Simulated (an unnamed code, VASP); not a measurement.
# Sr in VASP and in the unnamed code

```
CELL_PARAMETERS angstrom
0.00000 3.01545 3.01545
3.01545 0.00000 3.01545
3.01545 3.01545 0.00000
ATOMIC_POSITIONS crystal
Sr 0.00000 0.00000 0.00000
```

Alike in both runs: task single point; functional HSE06; k mesh 6 × 6 × 6; occupations gaussian, width 0.05 eV; no spin polarisation.

```csv
,VASP,unnamed code
version,VASP 6.6.1,unnamed code
potentials or method,"VASP PAW PBE potentials, release 64 (Sr_sv)","scalar-relativistic, plane waves, PAW"
plane-wave cutoff (eV),520,420
valence electrons in the cell,10,10
```

|  | VASP | unnamed code | unnamed code less VASP |
| --- | --- | --- | --- |
| gap on the k mesh at the Fermi level (eV) | none | none | - |
| pressure (GPa) | 0.4 | 0.4 | 0.00 |

A gap of «none» marks a metal or a gap that the smearing closes. The functional is the same, so the differences come from potentials, cutoffs and numerics. The unnamed code's warnings: filled band counts differ across k points, stress exchange threshold loose, stress scf threshold loose.
